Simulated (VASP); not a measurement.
# CsI: single point with HSE06

CsI:

```
Cs I
1.0
     4.60808    0.00000    0.00000
     0.00000    4.60808    0.00000
     0.00000    0.00000    4.60808
Cs I
1 1
Direct
  0.00000 0.00000 0.00000
  0.50000 0.50000 0.50000
```

```yaml
Program: VASP 6.6.1
Task: single point
Functional: HSE06
Potentials_or_basis: VASP PAW PBE potentials, release 64 (Cs_sv, I)
Cutoff: 400 eV
k_mesh: 4 × 4 × 4
Occupations: gaussian, width 0.01 eV
Spin: non-collinear spin, zero start, spin-orbit coupling
Starting_moments: "[[0.0, 0.0, 0.0], [0.0, 0.0, 0.0]] μB"
```

```json
{"Pressure": "0.2 GPa", "Net moment": "0.00 μB per cell", "Valence electrons inside the program's atomic spheres": "Cs 6.91; I 4.42"}
```

Moments on the atoms (μB; x, y, z):
```
Cs  0.00 0.00 0.00
I   0.00 0.00 0.00
```

Run time: 12 min on 4 MPI ranks on Oxide Virtual Turin-like Processor (shared host), peak memory 0.37 GiB a rank.

Caveat: the PAW data sets were made with another functional, which shifts forces and pressure a little.
